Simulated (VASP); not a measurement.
# BeZn3Se4 (P-43m) in VASP: notebook

The runs below take BeZn3Se4 through single point, with PBE.

All numbers are computed with VASP 6.6.1; they aren't measurements. Logs are shortened: lines on timing, memory, paths and dates and some standing lists are left out, and cuts for length are marked.

### 1 The cell of the first run

Symmetry: P-43m, No. 215, cubic system. Conventional cell: a = 5.600 Å, b = 5.600 Å, c = 5.600 Å, α = 90.00°, β = 90.00°, γ = 90.00°. Be (site symmetry -43m) has 4 Se at 2.29 Å within 3.0 Å. Zn (site symmetry -42m) has 4 Se at 2.47 Å within 3.3 Å. Se (site symmetry 3m) has 1 Be at 2.29 Å and 3 Zn at 2.47 Å within 3.0 Å.

The cell was generated, and may not be a known phase.

### 2 Single point, PBE

The input, INCAR:

```
SYSTEM = BeZn3Se4
PREC     = Accurate       ! precision mode
ENCUT    = 600            ! plane-wave cutoff, eV
EDIFF    = 1E-6           ! SCF threshold, eV
ISMEAR   = 0              ! smearing method
SIGMA    = 0.15           ! smearing width, eV
LREAL    = .False.        ! projectors in reciprocal space
LASPH    = .True.         ! aspherical terms in the spheres
NELM     = 120            ! most SCF steps
ALGO     = Normal         ! electronic algorithm
ISIF     = 2              ! what is computed and relaxed
LWAVE    = .False.        ! write WAVECAR
LCHARG   = .True.         ! write CHGCAR
GGA      = PE             ! functional
LELF     = .True.         ! ELF
LVHAR    = .True.       
NBANDS   = 41             ! bands
GGA_COMPAT= .False.
```

The input, KPOINTS:

```
regular mesh
0
Gamma
  2 2 2
  0 0 0
```

The input, POSCAR:

```
BeZn3Se4
1.0
    5.5997336075      0.0000000000      0.0000000000
    0.0000000000      5.5997336075      0.0000000000
    0.0000000000      0.0000000000      5.5997336075
Be Zn Se
1 3 4
Direct
    0.0000000000      0.0000000000      0.0000000000
    0.0000000000      0.5000000000      0.5000000000
    0.5000000000      0.5000000000      0.0000000000
    0.5000000000      0.0000000000      0.5000000000
    0.2357206752      0.7642793248      0.7642793248
    0.7642793248      0.7642793248      0.2357206752
    0.7642793248      0.2357206752      0.7642793248
    0.2357206752      0.2357206752      0.2357206752
```

Potentials or basis: VASP PAW PBE potentials, release 64 (Be, Zn, Se).

The run is started by

```bash
> cat potpaw_PBE.64/Be/POTCAR potpaw_PBE.64/Zn/POTCAR potpaw_PBE.64/Se/POTCAR > POTCAR
> mpirun -np 1 vasp_std > vasp.out
```

OUTCAR:

```text
SYSTEM = BeZn3Se4
   PREC = Accurate
   ENCUT = 600
   EDIFF = 1E-6
   ISMEAR = 0
   LREAL = .False.
   LASPH = .True.
   NELM = 120
   ISIF = 2
   GGA = PE

 ion  position               nearest neighbor table
   1  0.000  0.000  0.000-   5 2.29   6 2.29   7 2.29   8 2.29
   2  0.000  0.500  0.500-   5 2.47   6 2.47   7 2.47   8 2.47
   3  0.500  0.500  0.000-   5 2.47   6 2.47   7 2.47   8 2.47
   4  0.500  0.000  0.500-   5 2.47   6 2.47   7 2.47   8 2.47
   5  0.236  0.764  0.764-   1 2.29   2 2.47   4 2.47   3 2.47
   6  0.764  0.764  0.236-   1 2.29   2 2.47   4 2.47   3 2.47
   7  0.764  0.236  0.764-   1 2.29   2 2.47   4 2.47   3 2.47
   8  0.236  0.236  0.236-   1 2.29   2 2.47   4 2.47   3 2.47

  LATTYP: Found a simple cubic cell.
 ALAT       =     5.5997336075

  Lattice vectors:

 A1 = (   5.5997336075,   0.0000000000,   0.0000000000)
 A2 = (   0.0000000000,   5.5997336075,   0.0000000000)
 A3 = (   0.0000000000,   0.0000000000,   5.5997336075)

Analysis of symmetry for initial positions (statically):
=====================================================================
 Subroutine PRICEL returns:
 Original cell was already a primitive cell.

 Routine SETGRP: Setting up the symmetry group for a
 simple cubic supercell.

 Subroutine GETGRP returns: Found 24 space group operations
 (whereof 24 operations were pure point group operations)
 out of a pool of 48 trial point group operations.

The static configuration has the point symmetry T_d .

Analysis of symmetry for dynamics (positions and initial velocities):
=====================================================================
 Subroutine PRICEL returns:
 Original cell was already a primitive cell.

 Routine SETGRP: Setting up the symmetry group for a
 simple cubic supercell.

 Subroutine GETGRP returns: Found 24 space group operations
 (whereof 24 operations were pure point group operations)
 out of a pool of 48 trial point group operations.

The dynamic configuration has the point symmetry T_d .

 Subroutine INISYM returns: Found 24 space group operations
 (whereof 24 operations are pure point group operations),
 and found     1 'primitive' translations

----------------------------------------------------------------------------------------

                                     Primitive cell

  volume of cell :     175.5909

  direct lattice vectors                    reciprocal lattice vectors
     5.599733608  0.000000000  0.000000000     0.178579924  0.000000000  0.000000000
     0.000000000  5.599733608  0.000000000     0.000000000  0.178579924  0.000000000
     0.000000000  0.000000000  5.599733608     0.000000000  0.000000000  0.178579924

  length of vectors
     5.599733608  5.599733608  5.599733608     0.178579924  0.178579924  0.178579924

  position of ions in fractional coordinates (direct lattice)
     0.000000000  0.000000000  0.000000000
     0.000000000  0.500000000  0.500000000
     0.500000000  0.500000000  0.000000000
     0.500000000  0.000000000  0.500000000
     0.235720675  0.764279325  0.764279325
     0.764279325  0.764279325  0.235720675
     0.764279325  0.235720675  0.764279325
     0.235720675  0.235720675  0.235720675

  ion indices of the primitive-cell ions
   primitive index   ion index
                 1           1
                 2           2
                 3           3
                 4           4
                 5           5
                 6           6
                 7           7
                 8           8

----------------------------------------------------------------------------------------

 KPOINTS: regular mesh

Automatic generation of k-mesh.
 Grid dimensions read from file:
 generate k-points for:    2    2    2

 Generating k-lattice:

  Cartesian coordinates                     Fractional coordinates (reciprocal lattice)
     0.089289962  0.000000000  0.000000000     0.500000000  0.000000000  0.000000000
     0.000000000  0.089289962  0.000000000     0.000000000  0.500000000  0.000000000
     0.000000000  0.000000000  0.089289962     0.000000000  0.000000000  0.500000000

  Length of vectors
     0.089289962  0.089289962  0.089289962

  Shift w.r.t. Gamma in fractional coordinates (k-lattice)
     0.000000000  0.000000000  0.000000000

 Subroutine IBZKPT returns following result:
 ===========================================

 Found      4 irreducible k-points:

 Following reciprocal coordinates:
            Coordinates               Weight
  0.000000  0.000000  0.000000      1.000000
  0.500000  0.000000  0.000000      3.000000
  0.500000  0.500000  0.000000      3.000000
  0.500000  0.500000  0.500000      1.000000
   k-points           NKPTS =      4   k-points in BZ     NKDIM =      4   number of bands    NBANDS=     41
   number of dos      NEDOS =    301   number of ions     NIONS =      8
   total plane-waves  NPLWV = 110592
   dimension x,y,z NGX =    48 NGY =   48 NGZ =   48
   dimension x,y,z NGXF=    96 NGYF=   96 NGZF=   96
   ions per type =               1   3   4
   NGX,Y,Z   is equivalent  to a cutoff of  14.25, 14.25, 14.25 a.u.
   NGXF,Y,Z  is equivalent  to a cutoff of  28.50, 28.50, 28.50 a.u.
 SYSTEM =  BeZn3Se4
   PREC   = accura    normal or accurate (medium, high low for compatibility)
   ISTART =      0    job   : 0-new  1-cont  2-samecut
   ICHARG =      2    charge: 1-file 2-atom 10-const
   ISPIN  =      1    spin polarized calculation?
   LNONCOLLINEAR =      F non collinear calculations
   LSORBIT =      F    spin-orbit coupling
   LASPH  =      T    aspherical Exc in radial PAW
   ENCUT  =  600.0 eV  44.10 Ry    6.64 a.u.  11.18 11.18 11.18*2*pi/ulx,y,z
   NELM   =    120;   NELMIN=  2; NELMDL= -5     # of ELM steps
   EDIFF  = 0.1E-05   stopping-criterion for ELM
   LREAL  =      F    real-space projection
   EDIFFG = 0.1E-04   stopping-criterion for IOM
   NSW    =      0    number of steps for IOM
   IBRION =     -1    ionic relax: 0-MD 1-quasi-New 2-CG
   NFREE  =      0    steps in history (QN), initial steepest desc. (CG)
   ISIF   =      2    stress and relaxation
   ISYM   =      2    0-nonsym 1-usesym 2-fastsym
   POTIM  = 0.5000    time-step for ionic-motion
   TEBEG  =    0.0;   TEEND  =   0.0 temperature during run
   PSTRESS=    0.0 pullay stress
   NELECT =      62.0000    total number of electrons
   NUPDOWN=      -1.0000    fix difference up-down
   EMIN   =  10.00;   EMAX   =-10.00  energy-range for DOS
   EFERMI =   0.00;   METHOD = LEGACY
   ISMEAR =     0;   SIGMA  =   0.15  broadening in eV -4-tet -1-fermi 0-gaus
   EFERMI_NEDOS =   21; number of points for ismear=-14 and -15
   IALGO  =     38    algorithm
   IMIX   =      4    mixing-type and parameters
     AMIX     =   0.40;   BMIX     =  1.00
     AMIX_MAG =   1.60;   BMIX_MAG =  1.00
  volume/ion in A,a.u.               =      21.95       148.12
  Fermi-wavevector in a.u.,A,eV,Ry     =   1.157101  2.186604 18.216613  1.338883
  Thomas-Fermi vector in A             =   2.293716
   LORBIT       =      0    0 simple, 1 ext, 2 COOP (PROOUT), +10 PAW based schemes
   GGA     = PE    functional components
   LHFCALC =     F    Hartree Fock is set to
   AEXX    =    0.0000 exact exchange contribution
   IVDW    =     0    specifies the selected vdW correction
   LEPSILON=     F    determine dielectric tensor
   LRPA    =     F    only Hartree local field effects (RPA)
 non-spin polarized calculation
 Gauss-broadening in eV      SIGMA  =   0.15
  energy-cutoff  :      600.00
  volume of cell :      175.59
 maximum number of plane-waves:      5904
 NGX is ok and might be reduce to    48

 number of electron      62.0000057 magnetization

 Free energy of the ion-electron system (eV)
  ---------------------------------------------------
  ext. energy  EPLUGINS =         0.00000000
  ---------------------------------------------------
  free energy    TOTEN  =       -26.53118312 eV

  energy without entropy =      -26.53118312  energy(sigma->0) =      -26.53118312

 E-fermi :   2.4523     XC(G=0):  -9.2159

 val. band max:        1.7288006470   @ k =   0.0000   0.0000   0.0000
 cond. band min:       3.4582196066   @ k =   0.0000   0.0000   0.0000
 fundamental gap:      1.7294189596
 Fermi energy:         2.4522664218

 k-point     1 :       0.0000    0.0000    0.0000
  band No.  band energies     occupation
      1     -11.4295      2.00000
      2     -10.2719      2.00000
      3     -10.2719      2.00000
      4     -10.2719      2.00000
      5      -4.6467      2.00000
      6      -4.6379      2.00000
[... 33 lines left out ...]
     40       7.3865      0.00000
     41       7.3865      0.00000

 k-point     2 :       0.5000    0.0000    0.0000
  band No.  band energies     occupation
      1     -10.9874      2.00000
      2     -10.8246      2.00000
      3     -10.2642      2.00000
      4     -10.2642      2.00000
      5      -4.7055      2.00000
      6      -4.6824      2.00000
[... 33 lines left out ...]
     40       8.3165      0.00000
     41       8.4649      0.00000

 k-point     3 :       0.5000    0.5000    0.0000
  band No.  band energies     occupation
      1     -10.6964      2.00000
      2     -10.5809      2.00000
      3     -10.5809      2.00000
      4     -10.5016      2.00000
      5      -4.6055      2.00000
      6      -4.6016      2.00000
[... 33 lines left out ...]
     40       8.4597      0.00000
     41       8.7587      0.00000

 k-point     4 :       0.5000    0.5000    0.5000
  band No.  band energies     occupation
      1     -10.6118      2.00000
      2     -10.5525      2.00000
      3     -10.5525      2.00000
      4     -10.5525      2.00000
      5      -4.6061      2.00000
      6      -4.6061      2.00000
[... 33 lines left out ...]
     40       7.9481      0.00000
     41       8.4564      0.00000

------------------------ aborting loop because EDIFF is reached ----------------------------------------

  FORCE on cell =-STRESS in cart. coord.  units (eV):
  Direction    XX          YY          ZZ          XY          YZ          ZX
  --------------------------------------------------------------------------------------
  -------------------------------------------------------------------------------------
  Total        0.2713443      0.2713443      0.2713443      0.0000000     -0.0000000      0.0000000
  in kB        2.4758780      2.4758780      2.4758780      0.0000000     -0.0000000      0.0000000
  external PRESSURE =       2.4758780 kB  Pullay stress =       0.0000000 kB

 VOLUME and BASIS-vectors are now :
 -----------------------------------------------------------------------------
  energy-cutoff  :      600.00
  volume of cell :      175.59
      direct lattice vectors                 reciprocal lattice vectors
     5.599733608  0.000000000  0.000000000     0.178579924  0.000000000  0.000000000
     0.000000000  5.599733608  0.000000000     0.000000000  0.178579924  0.000000000
     0.000000000  0.000000000  5.599733608     0.000000000  0.000000000  0.178579924

 POSITION                                       TOTAL-FORCE (eV/Angst)
 -----------------------------------------------------------------------------------
      0.00000      0.00000      0.00000         0.000000     -0.000000      0.000000
      0.00000      2.79987      2.79987         0.000000     -0.000000      0.000000
      2.79987      2.79987      0.00000         0.000000     -0.000000     -0.000000
      2.79987      0.00000      2.79987         0.000000     -0.000000      0.000000
      1.31997      4.27976      4.27976        -0.013953      0.013953      0.013953
      4.27976      4.27976      1.31997         0.013953      0.013953     -0.013953
      4.27976      1.31997      4.27976         0.013953     -0.013953      0.013953
      1.31997      1.31997      1.31997        -0.013953     -0.013953     -0.013953
 -----------------------------------------------------------------------------------
    total drift:                                0.000000      0.000000      0.000000

  FREE ENERGIE OF THE ION-ELECTRON SYSTEM (eV)
  ---------------------------------------------------
  free  energy   TOTEN  =       -26.5311831246 eV

  energy  without entropy=      -26.5311831246  energy(sigma->0) =      -26.53118312
```

It took 91 s on 1 thread of Intel Xeon (Emerald Rapids), shared host; peak memory 0.32 GiB.

What came out:

```yaml
Free_energy: -26.5312 eV
Pressure: 0.2 GPa
Largest_force: 0.024 eV/Å
Band_gap_on_the_k_mesh: 1.73 eV
```

Forces on the atoms (eV/Å):
```
Be   0.000  0.000  0.000
Zn   0.000  0.000  0.000
Zn   0.000  0.000  0.000
Zn   0.000  0.000  0.000
Se  -0.014  0.014  0.014
Se   0.014  0.014 -0.014
Se   0.014 -0.014  0.014
Se  -0.014 -0.014 -0.014
```

Caveat: the k points lie up to 0.56 Å⁻¹ apart.

### 3 Single point, PBE

This run uses another cell than the first one, of 24.83 Å³/atom.

The input, INCAR:

```
SYSTEM = BeZn3Se4
  ALGO = Normal
  EDIFF = 1E-6
  ENCUT = 600
  GGA = PE
  GGA_COMPAT = .FALSE.
  ISIF = 2
  ISMEAR = 0
  LASPH = .TRUE.
  LCHARG = .FALSE.
  LREAL = .FALSE.
  LWAVE = .FALSE.
  NBANDS = 41
  NELM = 120
  PREC = Accurate
  SIGMA = 0.15
```

The input, KPOINTS:

```
k-points
0
G
  2 2 2
  0 0 0
```

The input, POSCAR:

```
BeZn3Se4
1.0
    5.8350620340      0.0000000000      0.0000000000
    0.0000000000      5.8350620340      0.0000000000
    0.0000000000      0.0000000000      5.8350620340
Be Zn Se
1 3 4
Direct
    0.0000000000      0.0000000000      0.0000000000
    0.5000000000      0.0000000000      0.0000000000
    0.0000000000      0.5000000000      0.0000000000
    0.0000000000      0.0000000000      0.5000000000
    0.2321551483      0.2321551483      0.2321551483
    0.2321551483      0.7678448517      0.7678448517
    0.7678448517      0.7678448517      0.2321551483
    0.7678448517      0.2321551483      0.7678448517
```

Potentials or basis: VASP PAW PBE potentials, release 64 (Be, Zn, Se).

The run is started by

```bash
> cat potpaw_PBE.64/Be/POTCAR potpaw_PBE.64/Zn/POTCAR potpaw_PBE.64/Se/POTCAR > POTCAR
> mpirun -np 1 vasp_std > vasp.out
```

It took 67 s on 1 thread of Intel Xeon (Emerald Rapids), shared host; peak memory 0.34 GiB.

The run converged. Its results:

```
Free energy            : -25.8408 eV
Pressure               : 0.5 GPa
Largest force          : 0.039 eV/Å
Band gap on the k mesh : 1.35 eV
```

Forces on the atoms (eV/Å):
```
Be   0.000  0.000  0.000
Zn   0.000  0.000  0.000
Zn   0.000  0.000  0.000
Zn   0.000  0.000  0.000
Se   0.022  0.022  0.022
Se   0.022 -0.022 -0.022
Se  -0.022 -0.022  0.022
Se  -0.022  0.022 -0.022
```

Levels at points of the mesh, in eV from the valence-band top:
| k point | band 28 | band 29 | band 30 | band 31 | band 32 | band 33 | band 34 | band 35 |
| --- | --- | --- | --- | --- | --- | --- | --- | --- |
| (0.00, 0.00, 0.00) | -1.82 | 0.00 | 0.00 | 0.00 | 1.35 | 3.48 | 3.48 | 3.48 |
| (0.50, 0.00, 0.00) | -1.38 | -1.38 | -0.44 | -0.44 | 3.21 | 3.73 | 5.05 | 5.08 |
| (0.50, 0.50, 0.00) | -1.06 | -0.83 | -0.83 | -0.56 | 3.68 | 3.68 | 4.79 | 4.82 |
| (0.50, 0.50, 0.50) | -0.83 | -0.58 | -0.58 | -0.58 | 2.67 | 2.67 | 2.67 | 4.38 |

Caveat: the k points lie up to 0.54 Å⁻¹ apart.

(Part 1 of 2 ends here.)
